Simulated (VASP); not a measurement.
# Ba2TaS4 (P6/mmm) in VASP: notebook

Runs on Ba2TaS4. Level: PBE. Tasks: single point.

Program: VASP 6.6.1. These are calculated values, not measurements. Logs are shortened: lines on timing, memory, paths and dates and some standing lists are left out, and cuts for length are marked.

### 1 The cell of the first run

The structure is hexagonal, space group P6/mmm (No. 191). The conventional cell has a = 5.298 Å, b = 5.298 Å, c = 8.762 Å, α = 90.00°, β = 90.00°, γ = 120.00°. Ba (site symmetry 6mm) has 1 S at 1.94 Å and 1 Ta at 2.45 Å within 2.6 Å. Within 3.2 Å of Ta (site symmetry 6/mmm) lie 2 Ba at 2.45 Å and 6 S at 2.65 Å. S (site symmetry mmm) has 4 S at 2.65 Å and 2 Ta at 2.65 Å and 4 Ba at 3.61 Å within 3.7 Å. S (site symmetry 6/mmm) has 2 Ba at 1.94 Å within 2.6 Å.

The cell was generated, and may not be a known phase.

### 2 Single point, PBE, collinear spin

INCAR

```
PREC = Accurate
ENCUT = 500
EDIFF = 1E-6
ISMEAR = 0
SIGMA = 0.1
LREAL = False
LASPH = True
NELM = 200
ALGO = Normal
ISIF = 2
LWAVE = False
LCHARG = False
ISPIN = 2
MAGMOM = 0 0 1 0 0 0 0
LORBIT = 11
LMAXMIX = 4
GGA = PE
NBANDS = 42
GGA_COMPAT = False
```

KPOINTS

```
regular mesh
0
Gamma
  6 6 2
```

POSCAR

```
Ba2TaS4
1.0
    5.2984484700      0.0000000000      0.0000000000
   -2.6492242300      4.5885909700      0.0000000000
    0.0000000000      0.0000000000      8.7619060400
Ba Ta S
2 1 4
Direct
    0.0000000000      0.0000000000      0.7790749100
    0.0000000000      0.0000000000      0.2209250900
    0.0000000000      0.0000000000      0.5000000000
    0.5000000000      0.0000000000      0.5000000000
    0.0000000000      0.5000000000      0.5000000000
    0.5000000000      0.5000000000      0.5000000000
    0.0000000000      0.0000000000      0.0000000000
```

Potentials or basis: VASP PAW PBE potentials, release 64 (Ba_sv, Ta_sv_GW, S).

On the command line:

```sh
$ cat potpaw_PBE.64/Ba_sv/POTCAR potpaw_PBE.64/Ta_sv_GW/POTCAR potpaw_PBE.64/S/POTCAR > POTCAR
$ mpirun -np 1 vasp_std > vasp.out
```

OUTCAR:

```text
PREC = Accurate
   ENCUT = 500
   EDIFF = 1E-6
   ISMEAR = 0
   LREAL = False
   LASPH = True
   NELM = 200
   ISIF = 2
   ISPIN = 2
   LORBIT = 11
   GGA = PE

 ion  position               nearest neighbor table
   1  0.000  0.000  0.779-   7 1.94   3 2.45   5 3.61   5 3.61   6 3.61   6 3.61   4 3.61   4 3.61
                             2 3.87
   2  0.000  0.000  0.221-   7 1.94   3 2.45   5 3.61   5 3.61   6 3.61   6 3.61   4 3.61   4 3.61
                             1 3.87
   3  0.000  0.000  0.500-   1 2.45   2 2.45   5 2.65   5 2.65   6 2.65   6 2.65   4 2.65   4 2.65

   4  0.500  0.000  0.500-   6 2.65   6 2.65   5 2.65   5 2.65   3 2.65   3 2.65   1 3.61   2 3.61
                             1 3.61   2 3.61
   5  0.000  0.500  0.500-   3 2.65   3 2.65   4 2.65   4 2.65   6 2.65   6 2.65   2 3.61   2 3.61
                             1 3.61   1 3.61
   6  0.500  0.500  0.500-   4 2.65   4 2.65   3 2.65   3 2.65   5 2.65   5 2.65   1 3.61   1 3.61
                             2 3.61   2 3.61
   7  0.000  0.000  0.000-   1 1.94   2 1.94

  LATTYP: Found a hexagonal cell.
 ALAT       =     5.2984484700
 C/A-ratio  =     1.6536739179

  Lattice vectors:

 A1 = (   5.2984484700,   0.0000000000,   0.0000000000)
 A2 = (  -2.6492242300,   4.5885909700,   0.0000000000)
 A3 = (   0.0000000000,   0.0000000000,   8.7619060400)

Analysis of symmetry for initial positions (statically):
=====================================================================
 Subroutine PRICEL returns:
 Original cell was already a primitive cell.

 Routine SETGRP: Setting up the symmetry group for a
 hexagonal supercell.

 Subroutine GETGRP returns: Found 24 space group operations
 (whereof 24 operations were pure point group operations)
 out of a pool of 24 trial point group operations.

The static configuration has the point symmetry D_6h.

Analysis of symmetry for dynamics (positions and initial velocities):
=====================================================================
 Subroutine PRICEL returns:
 Original cell was already a primitive cell.

 Routine SETGRP: Setting up the symmetry group for a
 hexagonal supercell.

 Subroutine GETGRP returns: Found 24 space group operations
 (whereof 24 operations were pure point group operations)
 out of a pool of 24 trial point group operations.

The dynamic configuration has the point symmetry D_6h.

Analysis of structural, dynamic, and magnetic symmetry:
=====================================================================
 Subroutine PRICEL returns:
 Original cell was already a primitive cell.

 Routine SETGRP: Setting up the symmetry group for a
 hexagonal supercell.

 Subroutine GETGRP returns: Found 24 space group operations
 (whereof 24 operations were pure point group operations)
 out of a pool of 24 trial point group operations.

The overall configuration has the point symmetry D_6h.

 Subroutine INISYM returns: Found 24 space group operations
 (whereof 24 operations are pure point group operations),
 and found     1 'primitive' translations

----------------------------------------------------------------------------------------

                                     Primitive cell

  volume of cell :     213.0231

  direct lattice vectors                    reciprocal lattice vectors
     5.298448470  0.000000000  0.000000000     0.188734496  0.108965912  0.000000000
    -2.649224230  4.588590970  0.000000000     0.000000000  0.217931824  0.000000000
     0.000000000  0.000000000  8.761906040     0.000000000  0.000000000  0.114130418

  length of vectors
     5.298448470  5.298448463  8.761906040     0.217931824  0.217931824  0.114130418

  position of ions in fractional coordinates (direct lattice)
     0.000000000  0.000000000  0.779074910
     0.000000000  0.000000000  0.220925090
     0.000000000  0.000000000  0.500000000
[... 56 lines left out ...]
  0.333333  0.333333  0.500000      2.000000
   k-points           NKPTS =     14   k-points in BZ     NKDIM =     14   number of bands    NBANDS=     42
   number of dos      NEDOS =    301   number of ions     NIONS =      7
   total plane-waves  NPLWV = 102400
   dimension x,y,z NGX =    40 NGY =   40 NGZ =   64
   dimension x,y,z NGXF=    80 NGYF=   80 NGZF=  128
   ions per type =               2   1   4
   NGX,Y,Z   is equivalent  to a cutoff of  12.55, 12.55, 12.14 a.u.
   NGXF,Y,Z  is equivalent  to a cutoff of  25.10, 25.10, 24.29 a.u.
 SYSTEM =  unknown system
   PREC   = accura    normal or accurate (medium, high low for compatibility)
   ISTART =      0    job   : 0-new  1-cont  2-samecut
   ICHARG =      2    charge: 1-file 2-atom 10-const
   ISPIN  =      2    spin polarized calculation?
   LNONCOLLINEAR =      F non collinear calculations
   LSORBIT =      F    spin-orbit coupling
   LASPH  =      T    aspherical Exc in radial PAW
   ENCUT  =  500.0 eV  36.75 Ry    6.06 a.u.   9.66  9.66 15.97*2*pi/ulx,y,z
   NELM   =    200;   NELMIN=  2; NELMDL= -5     # of ELM steps
   EDIFF  = 0.1E-05   stopping-criterion for ELM
   LREAL  =      F    real-space projection
   EDIFFG = 0.1E-04   stopping-criterion for IOM
   NSW    =      0    number of steps for IOM
   IBRION =     -1    ionic relax: 0-MD 1-quasi-New 2-CG
   NFREE  =      0    steps in history (QN), initial steepest desc. (CG)
   ISIF   =      2    stress and relaxation
   ISYM   =      2    0-nonsym 1-usesym 2-fastsym
   POTIM  = 0.5000    time-step for ionic-motion
   TEBEG  =    0.0;   TEEND  =   0.0 temperature during run
   PSTRESS=    0.0 pullay stress
   NELECT =      57.0000    total number of electrons
   NUPDOWN=      -1.0000    fix difference up-down
   EMIN   =  10.00;   EMAX   =-10.00  energy-range for DOS
   EFERMI =   0.00;   METHOD = LEGACY
   ISMEAR =     0;   SIGMA  =   0.10  broadening in eV -4-tet -1-fermi 0-gaus
   EFERMI_NEDOS =   21; number of points for ismear=-14 and -15
   IALGO  =     38    algorithm
   IMIX   =      4    mixing-type and parameters
     AMIX     =   0.40;   BMIX     =  1.00
     AMIX_MAG =   1.60;   BMIX_MAG =  1.00
  volume/ion in A,a.u.               =      30.43       205.36
  Fermi-wavevector in a.u.,A,eV,Ry     =   1.054931  1.993531 15.141656  1.112880
  Thomas-Fermi vector in A             =   2.190110
   LORBIT       =     11    0 simple, 1 ext, 2 COOP (PROOUT), +10 PAW based schemes
   GGA     = PE    functional components
   LHFCALC =     F    Hartree Fock is set to
   AEXX    =    0.0000 exact exchange contribution
   IVDW    =     0    specifies the selected vdW correction
   LEPSILON=     F    determine dielectric tensor
   LRPA    =     F    only Hartree local field effects (RPA)
 spin polarized calculation
 Gauss-broadening in eV      SIGMA  =   0.10
  energy-cutoff  :      500.00
  volume of cell :      213.02
 maximum number of plane-waves:      5456
 NGX is ok and might be reduce to    40

 number of electron      56.9999993 magnetization       0.0021608

 Free energy of the ion-electron system (eV)
  ---------------------------------------------------
  ext. energy  EPLUGINS =         0.00000000
  ---------------------------------------------------
  free energy    TOTEN  =       -19.38375824 eV

  energy without entropy =      -19.35410005  energy(sigma->0) =      -19.36892914

 E-fermi :   3.9566     XC(G=0):  -8.2314

 val. band max:        3.9294518820   @ k =   0.3333  -0.0000   0.5000
 cond. band min:       3.9715684832   @ k =   0.1667   0.1667   0.5000
 fundamental gap:      0.0421166012
 Fermi energy:         3.9565925993

 spin component 1

 k-point     1 :       0.0000    0.0000    0.0000
  band No.  band energies     occupation
      1     -64.5684      1.00000
      2     -31.4421      1.00000
      3     -31.2210      1.00000
      4     -31.2210      1.00000
      5     -25.3378      1.00000
      6     -24.8165      1.00000
[... 591 lines left out ...]
     39       7.4606      0.00000
     40       8.0634      0.00000
 Fermi energy:         3.9565925993

 spin component 2

 k-point     1 :       0.0000    0.0000    0.0000
  band No.  band energies     occupation
      1     -64.5681      1.00000
      2     -31.4414      1.00000
      3     -31.2206      1.00000
      4     -31.2206      1.00000
      5     -25.3378      1.00000
      6     -24.8165      1.00000
[... 591 lines left out ...]
     39       7.4609      0.00000
     40       8.0635      0.00000
 [bands above 40 left out]

------------------------ aborting loop because EDIFF is reached ----------------------------------------

  FORCE on cell =-STRESS in cart. coord.  units (eV):
  Direction    XX          YY          ZZ          XY          YZ          ZX
  --------------------------------------------------------------------------------------
  -------------------------------------------------------------------------------------
  Total       -0.2549466     -0.2549466    126.5996122     -0.0000000     -0.0000000      0.0000000
  in kB       -1.9174900     -1.9174900    952.1739704     -0.0000000     -0.0000000      0.0000000
  external PRESSURE =     316.1129968 kB  Pullay stress =       0.0000000 kB

 VOLUME and BASIS-vectors are now :
 -----------------------------------------------------------------------------
  energy-cutoff  :      500.00
  volume of cell :      213.02
      direct lattice vectors                 reciprocal lattice vectors
     5.298448470  0.000000000  0.000000000     0.188734496  0.108965912  0.000000000
    -2.649224230  4.588590970  0.000000000     0.000000000  0.217931824  0.000000000
     0.000000000  0.000000000  8.761906040     0.000000000  0.000000000  0.114130418

 POSITION                                       TOTAL-FORCE (eV/Angst)
 -----------------------------------------------------------------------------------
      0.00000      0.00000      6.82618         0.000000      0.000000    -20.671355
      0.00000      0.00000      1.93572        -0.000000     -0.000000     20.671355
      0.00000      0.00000      4.38095        -0.000000      0.000000      0.000000
      2.64922      0.00000      4.38095        -0.000000      0.000000      0.000000
     -1.32461      2.29430      4.38095        -0.000000      0.000000      0.000000
      1.32461      2.29430      4.38095        -0.000000      0.000000      0.000000
      0.00000      0.00000      0.00000        -0.000000      0.000000      0.000000
 -----------------------------------------------------------------------------------
    total drift:                                0.000000      0.000000     -0.000000

  FREE ENERGIE OF THE ION-ELECTRON SYSTEM (eV)
  ---------------------------------------------------
  free  energy   TOTEN  =       -19.3837582351 eV

  energy  without entropy=      -19.3541000547  energy(sigma->0) =      -19.36892914

 total charge

# of ion       s       p       d       f       tot
--------------------------------------------------
    1        2.062   5.545   1.667   0.000   9.273
    2        2.062   5.545   1.667   0.000   9.273
    3        3.137   6.012   2.676   0.078  11.903
    4        1.380   2.248   0.000   0.000   3.628
    5        1.380   2.248   0.000   0.000   3.628
    6        1.380   2.248   0.000   0.000   3.628
    7        1.439   2.865   0.000   0.000   4.304
--------------------------------------------------
tot         12.838  26.710   6.010   0.078  45.636

 magnetization (x)

# of ion       s       p       d       f       tot
--------------------------------------------------
    1        0.000   0.000   0.000   0.000   0.000
    2        0.000   0.000   0.000   0.000   0.000
    3        0.000  -0.000   0.001   0.000   0.001
    4        0.000   0.000   0.000   0.000   0.000
    5        0.000   0.000   0.000   0.000   0.000
    6        0.000   0.000   0.000   0.000   0.000
    7        0.000   0.000   0.000   0.000   0.000
--------------------------------------------------
tot          0.000   0.000   0.001   0.000   0.001
```

It took 4 min on 1 thread of Intel Xeon Platinum 8488C (Sapphire Rapids), shared host; peak memory 0.49 GiB.

Results:

- Free energy: -19.3838 eV
- Pressure: 31.6 GPa
- Largest force: 20.671 eV/Å
- Net moment: 0.00 μB per cell
- Valence electrons inside the program's atomic spheres: Ba 9.27; Ta 11.90; S 3.63, 4.30 (each value once)

Forces on the atoms (eV/Å):
```
Ba    0.000   0.000 -20.671
Ba    0.000   0.000  20.671
Ta    0.000   0.000   0.000
S     0.000   0.000   0.000
S     0.000   0.000   0.000
S     0.000   0.000   0.000
S     0.000   0.000   0.000
```

Stress tensor (GPa, compression positive):
```
-0.19  0.00  0.00
 0.00 -0.19  0.00
 0.00  0.00 95.22
```

Caveat: the stress differs along the axes, from -0 to 95 GPa; spin-orbit coupling is left out, which moves the levels of the heavy elements; forces of over 1 eV/Å act on the atoms, so gaps and moduli don't describe the material at rest.

### 3 Single point, PBE

INCAR

```
PREC     = Accurate       # precision mode
ENCUT    = 500            # plane-wave cutoff, eV
EDIFF    = 1E-6           # SCF threshold, eV
ISMEAR   = 0              # smearing method
SIGMA    = 0.1            # smearing width, eV
LREAL    = F              # projectors in reciprocal space
LASPH    = T              # aspherical terms in the spheres
NELM     = 120            # most SCF steps
ALGO     = Normal         # electronic algorithm
ISIF     = 2              # what is computed and relaxed
LWAVE    = F              # write WAVECAR
LCHARG   = F              # write CHGCAR
GGA      = PE             # functional
NBANDS   = 38             # bands
GGA_COMPAT= F
```

KPOINTS is that of step 2.

POSCAR is that of step 2.

Potentials or basis: VASP PAW PBE potentials, release 64 (Ba_sv, Ta_sv_GW, S).

On the command line:

```sh
$ cat potpaw_PBE.64/Ba_sv/POTCAR potpaw_PBE.64/Ta_sv_GW/POTCAR potpaw_PBE.64/S/POTCAR > POTCAR
$ mpirun -np 1 vasp_std > vasp.out
```

Run time: 4.7 min. Hardware: 1 thread of Intel Xeon Platinum 8259CL at 2.50GHz (Skylake/Cascade Lake), shared host; peak memory 0.36 GiB.

Results (log left out):

| Property | Result |
| --- | --- |
| Free energy | -19.3838 eV |
| Pressure | 31.6 GPa |
| Largest force | 20.671 eV/Å |
| Band gap on the k mesh | zero (an odd number of electrons rules out a gap without spin polarisation) |

Forces in eV/Å, atoms in the order of the input:
```
Ba    0.000   0.000 -20.671
Ba    0.000   0.000  20.671
Ta    0.000   0.000   0.000
S     0.000   0.000   0.000
S     0.000   0.000   0.000
S     0.000   0.000   0.000
S     0.000   0.000   0.000
```

Stress tensor (GPa, compression positive):
```
-0.19  0.00  0.00
 0.00 -0.19  0.00
 0.00  0.00 95.22
```

Levels at points of the mesh, in eV from the Fermi level:
```
           k point  band 26  band 27  band 28  band 29  band 30  band 31
(0.00, 0.00, 0.00)    -1.93    -1.26    -0.39     0.05     0.29     0.60
(0.50, 0.00, 0.00)    -2.70    -0.34    -0.21    -0.19     0.04     0.78
(0.00, 0.00, 0.50)    -0.81    -0.81    -0.61     0.05     0.30     0.61
(0.50, 0.00, 0.50)    -2.69    -2.43     0.27     0.61     0.72     0.75
```

Caveat: the stress differs along the axes, from -0 to 95 GPa; spin-orbit coupling is left out, which moves the levels of the heavy elements; an odd number of electrons without spin polarisation forces a metal; a magnetic or distorted state may lie lower.

The gap in the log of VASP goes by the Fermi energy; the results here count the filled bands.